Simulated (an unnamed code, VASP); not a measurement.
## One calculation of SnGe2, two programs

```
CELL_PARAMETERS angstrom
3.75032 0.00000 0.00000
0.00000 3.75032 0.00000
0.00000 0.00000 5.36372
ATOMIC_POSITIONS crystal
Sn 0.50000 0.50000 0.88826
Ge 0.00000 0.00000 0.14957
Ge 0.00000 0.00000 0.62691
```

Alike in both runs: functional PBE; k mesh 5 × 5 × 4; occupations gaussian, width 0.2 eV; no spin polarisation.

The unnamed code relaxed the structure, and its values are those at the end. VASP's run is a single point on that final structure, the one shown.

|  | VASP | unnamed code |
| --- | --- | --- |
| version | VASP 6.6.1 | unnamed code |
| potentials or method | VASP PAW PBE potentials, release 64 (Sn_d, Ge_d) | scalar-relativistic, plane waves, PAW |
| plane-wave cutoff (eV) | 500 | 420 |
| valence electrons in the cell | 42 | 42 |

|  | VASP | unnamed code | unnamed code less VASP |
| --- | --- | --- | --- |
| gap on the k mesh at the Fermi level (eV) | none | none | - |
| pressure (GPa) | 0.3 | 0.4 | +0.07 |
| rms of the force components (eV/Å) | 0.017 | 0.017 | +0.0009 |

A gap of «none» marks a metal or a gap that the smearing closes.

Cost of the runs:

- unnamed code: 99 s of wall time on 1 thread of an Intel Xeon at 2.5 GHz (Skylake/Cascade Lake), started by `dft run input.yaml --threads 1 --pin off --max-ram 2560MiB --backend cpu --events-out ev --progress --plain --runs-dir out`.

Each run was timed once on a host shared with other jobs, which can slow it. The unnamed code's time covers its whole relaxation, of 10 steps. The unnamed code was a development build. These times show the scale of the cost.
